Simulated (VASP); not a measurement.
Write the native input for VASP 6.6.1 that does the following.

```yaml
Task: single point
Functional: PBE
Potentials_or_basis: VASP PAW PBE potentials, release 64 (Cu)
Cutoff: 600 eV
k_mesh: 16 × 16 × 16
Occupations: gaussian, width 0.1 eV
Spin: no spin polarisation
Dipole_correction: no
Further_INCAR_settings: ALGO = Normal; EDIFF = 1e-06; NBANDS = 12
```

The structure of Cu lies in POSCAR:

```
Cu
1.0
    0.0000000000      1.7909550000      1.7909550000
    1.7909550000      0.0000000000      1.7909550000
    1.7909550000      1.7909550000      0.0000000000
Cu
1
Direct
    0.0000000000      0.0000000000      0.0000000000
```

The input as run:

INCAR

```
SYSTEM = Cu
PREC = Accurate ; ENCUT = 600
EDIFF = 1E-6 ; ISMEAR = 0
SIGMA = 0.1 ; LREAL = .False.
LASPH = .True. ; NELM = 120
ALGO = Normal ; ISIF = 2
LWAVE = .False. ; LCHARG = .False.
GGA = PE ; NBANDS = 12
GGA_COMPAT = .False.
```

KPOINTS

```
Automatic mesh
0
Gamma
  16 16 16
  0 0 0
```

Potentials or basis: VASP PAW PBE potentials, release 64 (Cu).

Launch:

```sh
$ cat potpaw_PBE.64/Cu/POTCAR > POTCAR
$ mpirun -np 1 vasp_std > vasp.out
```

It gave:

* Pressure: 6.9 GPa
* Band gap on the k mesh: zero (an odd number of electrons rules out a gap without spin polarisation)

Caveat: the cell stands under pressure.

It took 12 s on 1 thread of Intel Xeon 8481C (shared host), peak memory 0.14 GiB.
